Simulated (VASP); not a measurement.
A run of VASP 6.6.1 is set up as follows.

The input INCAR:

```
SYSTEM = Al3Si2N3
PREC = Accurate ; ENCUT = 600
EDIFF = 1E-6 ; ISMEAR = 0
SIGMA = 0.1 ; LREAL = .False.
LASPH = .True. ; NELM = 120
ALGO = Normal ; ISIF = 2
LWAVE = .False. ; LCHARG = .False.
GGA = PE ; NBANDS = 26
GGA_COMPAT = .False.
```

Contents of KPOINTS:

```
Automatic mesh
0
Gamma
  6 6 2
  0 0 0
```

Contents of POSCAR:

```
Al3Si2N3
1.0
    3.2280840906      0.0000000000      0.0000000000
   -1.6140420453      2.7956028280      0.0000000000
    0.0000000000      0.0000000000     11.1674326501
Al Si N
3 2 3
Direct
    0.3333333333      0.6666666667      0.5141273243
    0.3333333333      0.6666666667      0.9604880295
    0.6666666667      0.3333333333      0.7373667767
    0.3333333333      0.6666666667      0.1843039090
    0.6666666667      0.3333333333      0.2985835018
    0.6666666667      0.3333333333      0.4634881497
    0.6666666667      0.3333333333      0.9075824788
    0.3333333333      0.6666666667      0.6840598302
```

Potentials or basis: VASP PAW PBE potentials, release 64 (Al, Si, N).

Launch:

```bash
$ cat potpaw_PBE.64/Al/POTCAR potpaw_PBE.64/Si/POTCAR potpaw_PBE.64/N/POTCAR > POTCAR
$ mpirun -np 1 vasp_std > vasp.out
```

(1) Predict the band gap on the k mesh.

(2) Estimate the largest force.

(3) Estimate the pressure.

Answers

(1) zero (bands 16 and 17 overlap by 1.98 eV).

(2) 0.089 eV/Å.

(3) -0.3 GPa.

Caveat: the k points lie up to 0.37 Å⁻¹ apart, too coarse for converged energies and pressures of a metal.

The PBE single point behind this (8 atoms in its input) needed 54 s on one MPI rank of Intel Xeon 8481C. The host was shared, so the time is rough.
